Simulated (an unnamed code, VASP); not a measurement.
# One calculation of TiAl3, two programs

```
Ti Al
1.0
     3.81555    0.00000    0.00000
     0.00000    3.81555    0.00000
     0.00000    0.00000    8.81061
Ti Al
2 6
Direct
  0.00000 0.00000 0.00000
  0.50000 0.50000 0.50000
  0.50000 0.50000 0.00000
  0.00000 0.50000 0.25000
  0.50000 0.00000 0.25000
  0.00000 0.00000 0.50000
  0.50000 0.00000 0.75000
  0.00000 0.50000 0.75000
```

Change from the starting cell: strain along c alone, the other axes held, atoms relaxed: +3.0 %.

Alike in both runs: task single point; functional PBEsol; k mesh 10 × 10 × 4; occupations gaussian, width 0.1 eV; no spin polarisation.

|  | VASP | unnamed code |
| --- | --- | --- |
| version | VASP 6.6.1 | unnamed code |
| potentials or method | VASP PAW PBE potentials, release 64 (Ti_sv, Al) | scalar-relativistic, plane waves, PAW |
| plane-wave cutoff (eV) | 520 | 420 |
| valence electrons in the cell | 42 | 42 |

VASP gave:

* gap on the k mesh at the Fermi level (eV): none
* pressure (GPa): -2.8
* traceless stress, the component that is largest in VASP (GPa): -3.47

Question: Which values does the unnamed code return?

Answer: gap on the k mesh at the Fermi level (eV): none; pressure (GPa): -2.9; traceless stress, the component that is largest in VASP (GPa): -3.45.

VASP's potentials were made for PBE, not for PBEsol. A gap of «none» marks a metal or a gap that the smearing closes.

Cost of the runs:

- unnamed code: 10 s of wall time on 1 thread of an Intel Xeon Platinum 8375C (Ice Lake), started by `dft run input.yaml --threads 1 --pin off --max-ram 2560MiB --backend cpu --events-out ev --progress --plain --runs-dir out`.

Each time is that of a single run on a host shared with other jobs, which can slow it. A time includes anything else that the run computed. The unnamed code was a development build.
